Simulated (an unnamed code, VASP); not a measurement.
**AlCo: VASP beside the unnamed code**

The input POSCAR:

```
AlCo
1.0
    2.8746996645      0.0000000000      0.0000000000
    0.0000000000      2.8746996645      0.0000000000
    0.0000000000      0.0000000000      2.8746996645
Co Al
1 1
Direct
    0.5000000000      0.5000000000      0.5000000000
    0.0000000000      0.0000000000      0.0000000000
```

Contents of INCAR.step1:

```
SYSTEM = AlCo
ALGO     = Normal         ! electronic algorithm
EDIFF    = 1E-5           ! SCF threshold, eV
ENCUT    = 520            ! plane-wave cutoff, eV
GGA      = PE             ! functional
ISIF     = 2              ! what is computed and relaxed
ISMEAR   = -1             ! smearing method
ISPIN    = 2              ! spin polarisation
LASPH    = .True.         ! aspherical terms in the spheres
LCHARG   = .False.        ! write CHGCAR
LMAXMIX  = 4              ! l up to which the mixer works
LORBIT   = 11             ! projections on sites
LREAL    = .False.        ! projectors in reciprocal space
LWAVE    = .True.         ! write WAVECAR
MAGMOM   = 2 0            ! initial moments
NBANDS   = 17             ! bands
NELM     = 150            ! most SCF steps
PREC     = Accurate       ! precision mode
SIGMA    = 0.05           ! smearing width, eV
```

The input INCAR.step2:

```
SYSTEM = AlCo
ALGO     = Normal         ! electronic algorithm
EDIFF    = 1E-6           ! SCF threshold, eV
ENCUT    = 520            ! plane-wave cutoff, eV
GGA      = PE             ! functional
HFSCREEN = 0.2079         ! screening, 1/A
ISIF     = 2              ! what is computed and relaxed
ISMEAR   = -1             ! smearing method
ISPIN    = 2              ! spin polarisation
ISTART   = 1            
LASPH    = .True.         ! aspherical terms in the spheres
LCHARG   = .False.        ! write CHGCAR
LHFCALC  = .True.         ! exact exchange
LMAXMIX  = 4              ! l up to which the mixer works
LORBIT   = 11             ! projections on sites
LREAL    = .False.        ! projectors in reciprocal space
LWAVE    = .False.        ! write WAVECAR
MAGMOM   = 2 0            ! initial moments
NBANDS   = 17             ! bands
NELM     = 150            ! most SCF steps
PREC     = Accurate       ! precision mode
PRECFOCK = Normal       
SIGMA    = 0.05           ! smearing width, eV
```

File KPOINTS:

```
k-points
0
Gamma
  6 6 6
  0 0 0
```

Contents of input:

```
crystal:
  lattice:
    - [2.8746996645, 0.0, 0.0]
    - [0.0, 2.8746996645, 0.0]
    - [0.0, 0.0, 2.8746996645]
  atoms:
    - { symbol: Co, position: [0.5, 0.5, 0.5], spin: 2.0 }
    - { symbol: Al, position: [0.0, 0.0, 0.0] }
hamiltonian:
  xc: hse06
  pseudopotentials: { kind: paw }
magnetization:
  spin_polarized: true
kpoints:
  mp_grid: { grid: [6, 6, 6] }
scf:
  occupations: { method: fermi_dirac, width: 0.05 }
output:
  forces: true
  stress: true
  eigenvalues: true
  write_density: true
  write_potential: true
  elf: true
  volumetric_format: npy
```

Alike in both runs: task single point; functional HSE06; k mesh 6 × 6 × 6; occupations fermi-dirac, width 0.05 eV; collinear spin.

```csv
,VASP,unnamed code
version,VASP 6.6.1,unnamed code
potentials or method,"VASP PAW PBE potentials, release 64 (Co, Al)",unnamed-code PAW
plane-wave cutoff (eV),520,420
valence electrons in the cell,12,20
```

|  | VASP | unnamed code | unnamed code less VASP |
| --- | --- | --- | --- |
| gap on the k mesh at the Fermi level (eV) | none | none | - |
| pressure (GPa) | -6.6 | -6.7 | -0.11 |
| net moment per atom (μB) | 0.25 | 0.25 | 0.000 |
| size of the moment on the site where the two differ most (μB) | 0.76 | 0.81 | +0.056 |

Site moments also hang on the region over which each program counts them. A gap of «none» marks a metal or a gap that the smearing closes. VASP's potentials hold 12 valence electrons a cell and the unnamed code's 20, so a difference there can come from the potentials and not from the codes.

The k mesh is coarse, so the values compare programs but aren't converged. Noted on the unnamed code's run: the magnetic or orbital state may not be the lowest.

Time and hardware:

- unnamed code: 36 s of wall time on 1 NVIDIA H100 GPU, with 2 threads of an AMD EPYC 7R13 (Zen 3).

Each time is that of a single run on a host shared with other jobs, which can slow it. A time includes anything else that the run computed. The unnamed code was a development build.
